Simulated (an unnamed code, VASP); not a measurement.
**BP in VASP and in the unnamed code**

```
CELL_PARAMETERS angstrom
0.00000 2.26900 2.26900
2.26900 0.00000 2.26900
2.26900 2.26900 0.00000
ATOMIC_POSITIONS crystal
B 0.00814 0.02153 0.96826
P 0.24716 0.24248 0.26108
```

Alike in both runs: task single point; functional PBE; k mesh 5 × 5 × 5; no spin polarisation.

|  | VASP | unnamed code |
| --- | --- | --- |
| version | VASP 6.6.1 | unnamed code |
| potentials or method | VASP PAW PBE potentials, release 64 (B, P), cutoff 500 eV | plane waves, PAW |
| occupations | gaussian, width 0.01 eV | fixed |
| valence electrons in the cell | 8 | 8 |

```csv
,VASP,unnamed code,unnamed code less VASP
rms of the force components (eV/Å),1.523,1.529,+0.0059
```

Atom by atom the forces differ by 0.006 eV/Å (rms over components).

The k mesh is coarse, so the values compare programs but aren't converged.
